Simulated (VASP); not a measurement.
Write the native input for VASP 6.6.1 that does the following.

* Task: single point
* Functional: PBEsol
* Potentials or basis: VASP PAW PBE potentials, release 64 (Ta_pv, N, Al)
* Cutoff: 520 eV
* k mesh: 4 × 4 × 4
* Occupations: methfessel-paxton, width 0.1 eV
* Spin: no spin polarisation
* Dipole correction: no
* Further INCAR settings: ALGO = Normal; EDIFF = 1e-06; NBANDS = 80

The structure of Ta8AlN8 (a cell with a defect) lies in POSCAR:

```
Ta8AlN8
1.0
    0.0000000000      4.4157308800      4.4157308800
    4.4157308800      0.0000000000      4.4157308800
    4.4157308800      4.4157308800      0.0000000000
Ta N Al
8 8 1
Direct
    0.2846168000      0.2814456700      0.1732859400
    0.2846556100      0.2814854600      0.7617007700
    0.2347296500      0.7686649900      0.2489047500
    0.2846881600      0.6931007300      0.7617056600
    0.7717970400      0.2315935800      0.2489022800
    0.6962554200      0.2815386200      0.7617389700
    0.7718828000      0.7687103700      0.2487963300
    0.7717779800      0.7686522200      0.7117681800
    0.0208939900      0.0177634400     -0.0352957100
    0.0208428600      0.0176969500      0.4978661300
   -0.0244692300      0.5217618600      0.0019054400
    0.0208438800      0.4845041700      0.4979028600
    0.5249146800     -0.0276314900      0.0019218500
    0.4876533400      0.0176729600      0.4978861100
    0.5248704500      0.5217452500      0.0019827300
    0.5249215900      0.5217592600      0.4525808100
    0.1375447400      0.1343992600      0.6145944600
```

One way to write it, as run:

INCAR

```
SYSTEM = Ta8AlN8
ALGO = Normal ; EDIFF = 1E-6
ENCUT = 520 ; GGA = PS
GGA_COMPAT = .FALSE. ; ISIF = 2
ISMEAR = 1 ; LASPH = .TRUE.
LCHARG = .FALSE. ; LREAL = .FALSE.
LWAVE = .FALSE. ; NBANDS = 80
NELM = 120 ; PREC = Accurate
SIGMA = 0.1
```

KPOINTS

```
k-points
0
G
  4 4 4
  0 0 0
```

Potentials or basis: VASP PAW PBE potentials, release 64 (Ta_pv, N, Al).

Launch:

```sh
$ cat potpaw_PBE.64/Ta_pv/POTCAR potpaw_PBE.64/N/POTCAR potpaw_PBE.64/Al/POTCAR > POTCAR
$ mpirun -np 1 vasp_std > vasp.out
```

Results of the run:

```yaml
Pressure: 26.9 GPa
Largest_force: 0.112 eV/Å
Band_gap_on_the_k_mesh: zero (an odd number of electrons rules out a gap without spin polarisation)
```

Caveat: the PAW data sets were made with another functional, which shifts forces and pressure a little; spin-orbit coupling is left out, which moves the levels of the heavy elements; an odd number of electrons without spin polarisation forces a metal; a magnetic or distorted state may lie lower.

Run time: 21 min on 1 thread of Intel Xeon 8259CL, with other jobs on the host, peak memory 0.55 GiB.
